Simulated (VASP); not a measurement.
A run of VASP 6.6.1:

Contents of POSCAR:

```
In
1.0
   -1.6254700000      1.6254700000      2.4737000000
    1.6254700000     -1.6254700000      2.4737000000
    1.6254700000      1.6254700000     -2.4737000000
In
1
Direct
    0.0000000000      0.0000000000      0.0000000000
```

The input INCAR.step1:

```
SYSTEM = In
PREC     = Accurate       ! precision mode
ENCUT    = 400            ! plane-wave cutoff, eV
EDIFF    = 1E-6           ! SCF threshold, eV
ISMEAR   = -1             ! smearing method
SIGMA    = 0.15           ! smearing width, eV
LREAL    = .FALSE.        ! projectors in reciprocal space
LASPH    = .TRUE.         ! aspherical terms in the spheres
NELM     = 200            ! most SCF steps
ALGO     = Normal         ! electronic algorithm
ISIF     = 2              ! what is computed and relaxed
LWAVE    = .FALSE.        ! write WAVECAR
LCHARG   = .TRUE.         ! write CHGCAR
MAGMOM   = 0 0 0          ! initial moments
LSORBIT  = .TRUE.         ! spin-orbit coupling
GGA_COMPAT= .FALSE.      
LORBMOM  = .TRUE.       
GGA      = CA             ! functional
NBANDS   = 24             ! bands
NEDOS    = 2001           ! points of the DOS
LORBIT   = 11             ! projections on sites
```

Contents of KPOINTS.step1:

```
regular mesh
0
G
  11 11 11
  0 0 0
```

The input INCAR.step2:

```
SYSTEM = In
PREC     = Accurate       ! precision mode
ENCUT    = 400            ! plane-wave cutoff, eV
EDIFF    = 1E-6           ! SCF threshold, eV
ISMEAR   = -5             ! smearing method
SIGMA    = 0.15           ! smearing width, eV
LREAL    = .FALSE.        ! projectors in reciprocal space
LASPH    = .TRUE.         ! aspherical terms in the spheres
NELM     = 200            ! most SCF steps
ALGO     = Normal         ! electronic algorithm
ISIF     = 2              ! what is computed and relaxed
LWAVE    = .FALSE.        ! write WAVECAR
LCHARG   = .FALSE.        ! write CHGCAR
MAGMOM   = 0 0 0          ! initial moments
LORBIT   = 11             ! projections on sites
LSORBIT  = .TRUE.         ! spin-orbit coupling
GGA_COMPAT= .FALSE.      
LORBMOM  = .TRUE.       
GGA      = CA             ! functional
NEDOS    = 1001           ! points of the DOS
ICHARG   = 11             ! starting density
```

The input KPOINTS.step2:

```
regular mesh
0
G
  17 17 17
  0 0 0
```

Potentials or basis: VASP PAW LDA potentials, release 64 (In_d).

Command:

```console
$ cat potpaw_LDA.64/In_d/POTCAR > POTCAR
$ cp INCAR.step1 INCAR
$ cp KPOINTS.step1 KPOINTS
$ mpirun -np 1 vasp_ncl > vasp.out
$ cp INCAR.step2 INCAR
$ cp KPOINTS.step2 KPOINTS
$ mpirun -np 1 vasp_ncl > vasp.out
```

Hardware: 1 thread of AMD EPYC 9R45 96-Core Processor (Zen 5) (shared host).

Question: How long does it take, and how much memory?

Answer: Wall time 3 min on 1 thread of AMD EPYC 9R45 96-Core Processor (Zen 5) (shared host), peak memory 0.3 GiB. Counts: k points 405.
